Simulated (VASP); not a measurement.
# P (Cmce) in VASP: further runs

The runs below take P through relaxation of cell and atoms, single point, with PBE.

All numbers are computed with VASP 6.6.1; they aren't measurements. Logs are shortened: lines on timing, memory, paths and dates and some standing lists are left out, and cuts for length are marked.

## (1) The cell of the first run

Symmetry: Cmce, No. 64, orthorhombic system. Conventional cell: a = 3.310 Å, b = 10.500 Å, c = 4.380 Å, α = 90.00°, β = 90.00°, γ = 90.00°. P (site symmetry m) has 3 P at 2.17 to 2.20 Å within 2.9 Å.

## (2) Relaxation of cell and atoms, PBE

The input, INCAR:

```
SYSTEM = P
  ALGO = Normal
  EDIFF = 1E-6
  EDIFFG = -0.01
  ENCUT = 600
  GGA = PE
  IBRION = 2
  ISIF = 3
  ISMEAR = -1
  LASPH = .True.
  LCHARG = .False.
  LREAL = .False.
  LWAVE = .False.
  NELM = 60
  NSW = 80
  PREC = Accurate
  SIGMA = 0.05
```

The input, KPOINTS:

```
k-points
0
Gamma
  6 6 4
  0 0 0
```

The input, POSCAR:

```
P
1.0
    1.6550000000     -5.2500000000      0.0000000000
    1.6550000000      5.2500000000      0.0000000000
    0.0000000000      0.0000000000      4.3800000000
P
4
Direct
    0.0980000000      0.9020000000      0.9100000000
    0.5980000000      0.4020000000      0.5900000000
    0.9020000000      0.0980000000      0.0900000000
    0.4020000000      0.5980000000      0.4100000000
```

Potentials or basis: VASP PAW PBE potentials, release 64 (P).

On the command line:

```console
$ cat potpaw_PBE.64/P/POTCAR > POTCAR
$ mpirun -np 1 vasp_std > vasp.out
```

OUTCAR:

```text
SYSTEM = P
   EDIFF = 1E-6
   EDIFFG = -0.01
   ENCUT = 600
   GGA = PE
   IBRION = 2
   ISIF = 3
   ISMEAR = -1
   LASPH = .True.
   LREAL = .False.
   NELM = 60
   NSW = 80
   PREC = Accurate

 ion  position               nearest neighbor table
   1  0.098  0.902  0.910-   2 2.17   2 2.17   3 2.20
   2  0.598  0.402  0.590-   1 2.17   1 2.17   4 2.20
   3  0.902  0.098  0.090-   4 2.17   4 2.17   1 2.20
   4  0.402  0.598  0.410-   3 2.17   3 2.17   2 2.20

  LATTYP: Found a base centered orthorhombic cell.
 ALAT       =     3.3100000000
 B/A-ratio  =     3.1722054381
 C/A-ratio  =     1.3232628399

  Lattice vectors:

 A1 = (   1.6550000000,  -5.2500000000,   0.0000000000)
 A2 = (   1.6550000000,   5.2500000000,   0.0000000000)
 A3 = (   0.0000000000,   0.0000000000,   4.3800000000)

Analysis of symmetry for initial positions (statically):
=====================================================================
 Subroutine PRICEL returns:
 Original cell was already a primitive cell.

 Routine SETGRP: Setting up the symmetry group for a
 base centered orthorhombic supercell.

 Subroutine GETGRP returns: Found  8 space group operations
 (whereof  4 operations were pure point group operations)
 out of a pool of  8 trial point group operations.

The static configuration has the point symmetry C_2h.
 The point group associated with its full space group is D_2h.

Analysis of symmetry for dynamics (positions and initial velocities):
=====================================================================
 Subroutine PRICEL returns:
 Original cell was already a primitive cell.

 Routine SETGRP: Setting up the symmetry group for a
 base centered orthorhombic supercell.

 Subroutine GETGRP returns: Found  8 space group operations
 (whereof  4 operations were pure point group operations)
 out of a pool of  8 trial point group operations.

The dynamic configuration has the point symmetry C_2h.
 The point group associated with its full space group is D_2h.

 Subroutine INISYM returns: Found  8 space group operations
 (whereof  4 operations are pure point group operations),
 and found     1 'primitive' translations

----------------------------------------------------------------------------------------

                                     Primitive cell

  volume of cell :      76.1135

  direct lattice vectors                    reciprocal lattice vectors
     1.655000000 -5.250000000  0.000000000     0.302114804 -0.095238095  0.000000000
     1.655000000  5.250000000  0.000000000     0.302114804  0.095238095  0.000000000
     0.000000000  0.000000000  4.380000000     0.000000000  0.000000000  0.228310502

  length of vectors
     5.504682098  5.504682098  4.380000000     0.316770657  0.316770657  0.228310502

  position of ions in fractional coordinates (direct lattice)
     0.098000000  0.902000000  0.910000000
     0.598000000  0.402000000  0.590000000
     0.902000000  0.098000000  0.090000000
     0.402000000  0.598000000  0.410000000

  ion indices of the primitive-cell ions
   primitive index   ion index
                 1           1
                 2           2
                 3           3
                 4           4

----------------------------------------------------------------------------------------

 KPOINTS: k-points

Automatic generation of k-mesh.
 Grid dimensions read from file:
 generate k-points for:    6    6    4

 Generating k-lattice:

  Cartesian coordinates                     Fractional coordinates (reciprocal lattice)
     0.050352467 -0.015873016  0.000000000     0.166666667  0.000000000  0.000000000
     0.050352467  0.015873016  0.000000000     0.000000000  0.166666667  0.000000000
     0.000000000  0.000000000  0.057077626     0.000000000  0.000000000  0.250000000

  Length of vectors
     0.052795110  0.052795110  0.057077626

  Shift w.r.t. Gamma in fractional coordinates (k-lattice)
     0.000000000  0.000000000  0.000000000

 Subroutine IBZKPT returns following result:
 ===========================================

 Found     39 irreducible k-points:

 Following reciprocal coordinates:
            Coordinates               Weight
  0.000000  0.000000  0.000000      1.000000
  0.166667  0.000000  0.000000      4.000000
  0.333333 -0.000000  0.000000      4.000000
  0.500000  0.000000  0.000000      2.000000
  0.166667  0.166667  0.000000      2.000000
  0.333333  0.166667  0.000000      4.000000
[... 16 lines left out ...]
  0.333333  0.333333  0.250000      4.000000
  0.500000  0.333333  0.250000      8.000000
 [... further k-points ...]
   k-points           NKPTS =     39   k-points in BZ     NKDIM =     39   number of bands    NBANDS=     14
   number of dos      NEDOS =    301   number of ions     NIONS =      4
   total plane-waves  NPLWV =  82944
   dimension x,y,z NGX =    48 NGY =   48 NGZ =   36
   dimension x,y,z NGXF=    96 NGYF=   96 NGZF=   72
   ions per type =               4
   NGX,Y,Z   is equivalent  to a cutoff of  14.50, 14.50, 13.66 a.u.
   NGXF,Y,Z  is equivalent  to a cutoff of  28.99, 28.99, 27.33 a.u.
 SYSTEM =  P
   PREC   = accura    normal or accurate (medium, high low for compatibility)
   ISTART =      0    job   : 0-new  1-cont  2-samecut
   ICHARG =      2    charge: 1-file 2-atom 10-const
   ISPIN  =      1    spin polarized calculation?
   LNONCOLLINEAR =      F non collinear calculations
   LSORBIT =      F    spin-orbit coupling
   LASPH  =      T    aspherical Exc in radial PAW
   ENCUT  =  600.0 eV  44.10 Ry    6.64 a.u.  10.99 10.99  8.75*2*pi/ulx,y,z
   NELM   =     60;   NELMIN=  2; NELMDL= -5     # of ELM steps
   EDIFF  = 0.1E-05   stopping-criterion for ELM
   LREAL  =      F    real-space projection
   EDIFFG = -.1E-01   stopping-criterion for IOM
   NSW    =     80    number of steps for IOM
   IBRION =      2    ionic relax: 0-MD 1-quasi-New 2-CG
   NFREE  =      1    steps in history (QN), initial steepest desc. (CG)
   ISIF   =      3    stress and relaxation
   ISYM   =      2    0-nonsym 1-usesym 2-fastsym
   POTIM  = 0.5000    time-step for ionic-motion
   TEBEG  =    0.0;   TEEND  =   0.0 temperature during run
   PSTRESS=    0.0 pullay stress
   NELECT =      20.0000    total number of electrons
   NUPDOWN=      -1.0000    fix difference up-down
   EMIN   =  10.00;   EMAX   =-10.00  energy-range for DOS
   EFERMI =   0.00;   METHOD = LEGACY
   ISMEAR =    -1;   SIGMA  =   0.05  broadening in eV -4-tet -1-fermi 0-gaus
   EFERMI_NEDOS =   21; number of points for ismear=-14 and -15
   IALGO  =     38    algorithm
   IMIX   =      4    mixing-type and parameters
     AMIX     =   0.40;   BMIX     =  1.00
     AMIX_MAG =   1.60;   BMIX_MAG =  1.00
  volume/ion in A,a.u.               =      19.03       128.41
  Fermi-wavevector in a.u.,A,eV,Ry     =   1.048571  1.981511 14.959611  1.099500
  Thomas-Fermi vector in A             =   2.183498
   LORBIT       =      0    0 simple, 1 ext, 2 COOP (PROOUT), +10 PAW based schemes
   GGA     = PE    functional components
   LHFCALC =     F    Hartree Fock is set to
   AEXX    =    0.0000 exact exchange contribution
   IVDW    =     0    specifies the selected vdW correction
   LEPSILON=     F    determine dielectric tensor
   LRPA    =     F    only Hartree local field effects (RPA)
 conjugate gradient relaxation of ions
 non-spin polarized calculation
  energy-cutoff  :      600.00
  volume of cell :       76.11
 maximum number of plane-waves:      2570
 NGX is ok and might be reduce to    48

--------------------------------------- Ionic step        1  -------------------------------------------

 number of electron      19.9999998 magnetization

 Free energy of the ion-electron system (eV)
  ---------------------------------------------------
  ext. energy  EPLUGINS =         0.00000000
  ---------------------------------------------------
  free energy    TOTEN  =       -21.34783539 eV

  energy without entropy =      -21.34673991  energy(sigma->0) =      -21.34728765

------------------------ aborting loop because EDIFF is reached ----------------------------------------

  FORCE on cell =-STRESS in cart. coord.  units (eV):
  Direction    XX          YY          ZZ          XY          YZ          ZX
  --------------------------------------------------------------------------------------
  -------------------------------------------------------------------------------------
  Total        2.2858764      2.7164261      3.4206807      0.0000000     -0.0000000      0.0000000
  in kB       48.1173742     57.1803842     72.0048444      0.0000000     -0.0000000      0.0000000
  external PRESSURE =      59.1008676 kB  Pullay stress =       0.0000000 kB
[... 95 lines left out ...]
  FREE ENERGIE OF THE ION-ELECTRON SYSTEM (eV)
  ---------------------------------------------------
  free  energy   TOTEN  =       -21.4744390547 eV

  energy  without entropy=      -21.4728135936  energy(sigma->0) =      -21.47362632

[... ionic steps 4 to 16 ...]

--------------------------------------- Ionic step       17  -------------------------------------------

 number of electron      19.9999998 magnetization

------------------------ aborting loop because EDIFF is reached ----------------------------------------

  FORCE on cell =-STRESS in cart. coord.  units (eV):
  Direction    XX          YY          ZZ          XY          YZ          ZX
  --------------------------------------------------------------------------------------
  -------------------------------------------------------------------------------------
  Total        0.0265974     -0.0217992      0.0085432      0.0000000     -0.0000000      0.0000000
  in kB        0.5055238     -0.4143274      0.1623758      0.0000000     -0.0000000      0.0000000
  external PRESSURE =       0.0845241 kB  Pullay stress =       0.0000000 kB
[... 61 lines left out ...]
  energy  without entropy=      -21.4903164161  energy(sigma->0) =      -21.49068688

--------------------------------------- Ionic step       19  -------------------------------------------

 number of electron      19.9999998 magnetization

 Free energy of the ion-electron system (eV)
  ---------------------------------------------------
  ext. energy  EPLUGINS =         0.00000000
  ---------------------------------------------------
  free energy    TOTEN  =       -21.49117702 eV

  energy without entropy =      -21.49051398  energy(sigma->0) =      -21.49084550

 E-fermi :   5.4400     XC(G=0):  -9.2371

 val. band max:        5.3594716728   @ k =   0.5000   0.5000   0.0000
 cond. band min:       5.5211571491   @ k =   0.5000   0.5000   0.0000
 fundamental gap:      0.1616854762
 Fermi energy:         5.4400423493

 k-point     1 :       0.0000    0.0000    0.0000
  band No.  band energies     occupation
      1     -10.1288      2.00000
      2      -7.4386      2.00000
      3      -4.2343      2.00000
      4      -1.1094      2.00000
      5       0.4229      2.00000
      6       0.6038      2.00000
      7       1.5132      2.00000
      8       2.7671      2.00000
      9       3.0398      2.00000
     10       4.3769      2.00000
     11       6.1505      0.00000
     12       6.5416      0.00000
     13       7.4253      0.00000
     14       8.2432      0.00000
[... 375 lines left out ...]
 k-point    24 :       0.5000    0.3333    0.2500
  band No.  band energies     occupation
      1      -9.4080      2.00000
      2      -7.6880      2.00000
      3      -4.3655      2.00000
      4      -2.0852      2.00000
      5      -0.1737      2.00000
      6       0.8546      2.00000
      7       1.6486      2.00000
      8       2.0634      2.00000
      9       3.9949      2.00000
     10       4.0870      2.00000
     11       6.7125      0.00000
     12       7.4003      0.00000
     13       8.1726      0.00000
     14       9.0300      0.00000

 [... further k-points ...]

------------------------ aborting loop because EDIFF is reached ----------------------------------------

  FORCE on cell =-STRESS in cart. coord.  units (eV):
  Direction    XX          YY          ZZ          XY          YZ          ZX
  --------------------------------------------------------------------------------------
  -------------------------------------------------------------------------------------
  Total       -0.0378986     -0.0360300     -0.0045289      0.0000000      0.0000000      0.0000000
  in kB       -0.7146420     -0.6794065     -0.0854007      0.0000000      0.0000000      0.0000000
  external PRESSURE =      -0.4931497 kB  Pullay stress =       0.0000000 kB
[... 19 lines left out ...]
  FREE ENERGIE OF THE ION-ELECTRON SYSTEM (eV)
  ---------------------------------------------------
  free  energy   TOTEN  =       -21.4911770183 eV

  energy  without entropy=      -21.4905139771  energy(sigma->0) =      -21.49084550

 reached required accuracy - stopping structural energy minimisation
```

Run time: 18 min. Hardware: 1 thread of Intel Xeon 8259CL, shared host; peak memory 0.29 GiB.

Results:

| Item | Value |
| --- | --- |
| Free energy | -21.4912 eV |
| Relaxed volume | 21.24 Å³/atom |
| Relaxed cell | a = 5.874 Å, b = 5.874 Å, c = 4.545 Å, α = 90.00°, β = 90.00°, γ = 147.19° |
| Space group after relaxing (to 0.1 Å) | Cmce (No. 64) |
| Energy gained by relaxing | 35.8 meV/atom |
| Ionic steps | 19 |
| Pressure after relaxing | 0.0 GPa |
| Largest force after relaxing | 0.006 eV/Å |
| Band gap on the k mesh | 0.16 eV |

Forces in eV/Å, atoms in the order of the input:
```
P    0.000  0.006  0.001
P    0.000  0.006 -0.001
P    0.000 -0.006 -0.001
P    0.000 -0.006  0.001
```

The path:
| step | energy change (eV) | largest force (eV/Å) | pressure (GPa) | volume (Å³) |
| --- | --- | --- | --- | --- |
| 1 | 0.0000 | 0.9380 | 5.91 | 76.11 |
| 2 | -0.0529 | 0.6127 | -4.09 | 84.11 |
| 3 | -0.1266 | 0.0367 | -0.30 | 80.51 |
| 4 | -0.1266 | 0.0498 | -0.20 | 80.42 |
| 5 | -0.1333 | 0.0802 | -0.02 | 80.30 |
| 6 | -0.1336 | 0.0971 | 0.03 | 80.27 |
| 7 | -0.1349 | 0.0499 | 0.21 | 80.29 |
| 8 | -0.1352 | 0.0484 | 0.34 | 80.30 |
| 9 | -0.1361 | 0.0462 | 0.30 | 80.52 |
| 10 | -0.1385 | 0.0389 | 0.19 | 81.17 |
| 11 | -0.1412 | 0.0243 | 0.00 | 82.47 |
| 12 | -0.1408 | 0.0134 | -0.28 | 85.10 |
| 13 | -0.1419 | 0.0095 | -0.12 | 83.65 |
| 14 | -0.1426 | 0.0096 | 0.19 | 83.95 |
| 15 | -0.1426 | 0.0069 | 0.15 | 83.91 |
| 16 | -0.1429 | 0.0514 | -0.03 | 84.41 |
| 17 | -0.1429 | 0.0382 | 0.01 | 84.30 |
| 18 | -0.1432 | 0.0197 | -0.02 | 84.62 |
| 19 | -0.1433 | 0.0061 | -0.05 | 84.97 |

Final structure:
```xyz
4
Lattice="1.6588 -5.6344 0.0000 1.6588 5.6344 0.0000 0.0000 0.0000 4.5453" Properties=species:S:1:pos:R:3 pbc="T T T"
P     1.6588    4.5762    4.1530
P     1.6588   -1.0582    2.6649
P     1.6588   -4.5762    0.3923
P     1.6588    1.0582    1.8804
```

Levels at points of the mesh, in eV from the valence-band top:
| k point | band 6 | band 7 | band 8 | band 9 | band 10 | band 11 | band 12 | band 13 | band 14 |
| --- | --- | --- | --- | --- | --- | --- | --- | --- | --- |
| (0.00, 0.00, 0.00) | -4.76 | -3.85 | -2.59 | -2.32 | -0.98 | 0.79 | 1.18 | 2.07 | 2.88 |
| (0.50, 0.00, 0.00) | -5.32 | -3.22 | -3.22 | -2.49 | -2.49 | 0.80 | 0.80 | 1.56 | 1.56 |
| (0.50, 0.50, 0.00) | -5.31 | -3.92 | -2.20 | -1.60 | 0.00 | 0.16 | 0.99 | 2.23 | 2.80 |
| (0.00, 0.00, 0.50) | -4.12 | -3.04 | -3.04 | -1.51 | -1.51 | 1.55 | 1.55 | 2.96 | 2.96 |
| (0.50, 0.00, 0.50) | -5.41 | -5.18 | -5.18 | -1.70 | -1.70 | 1.84 | 1.84 | 3.54 | 3.54 |
| (0.50, 0.50, 0.50) | -3.06 | -2.77 | -2.77 | -1.77 | -1.77 | 1.53 | 1.53 | 2.60 | 2.60 |

A k mesh can miss the band edges. Zero-point motion and thermal expansion aren't in these numbers.

(Part 1 of 2 ends here.)
